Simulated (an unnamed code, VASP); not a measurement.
# Two plane-wave programs on BiPt

```xyz
4
Lattice="4.3150 0.0000 0.0000 -2.1575 3.7369 0.0000 0.0000 0.0000 5.4900" Properties=species:S:1:pos:R:3 pbc="T T T"
Bi    0.0402    2.5628    1.3786
Bi    2.1426    1.1159    4.0611
Pt    2.1868    3.6672    0.1262
Pt    2.0755    3.7002    2.5995
```

Alike in both runs: task single point; functional LDA; k mesh 4 × 4 × 3; occupations fermi-dirac, width 0.1 eV; no spin polarisation.

```csv
,VASP,unnamed code
version,VASP 6.6.1,unnamed code
potentials or method,"VASP PAW LDA potentials, release 64 (Bi_d, Pt), cutoff 520 eV","plane waves, PAW"
valence electrons in the cell,50,66
```

```tsv
	VASP	unnamed code	unnamed code less VASP
pressure (GPa)	4.5	4.1	-0.37
traceless stress, the component that is largest in VASP (GPa)	-4.28	-4.15	+0.128
rms of the force components (eV/Å)	1.574	1.557	-0.0174
```

LDA's correlation is that of Perdew and Zunger in VASP and of Perdew and Wang (1992) in the unnamed code. Atom by atom the forces differ by 0.018 eV/Å (rms over components). VASP's potentials hold 50 valence electrons a cell and the unnamed code's 66, so a difference there can come from the potentials and not from the codes. The unnamed code's warnings: stress scf threshold loose.

The k mesh is coarse, so the values compare programs but aren't converged. Neither program's run includes spin-orbit coupling.
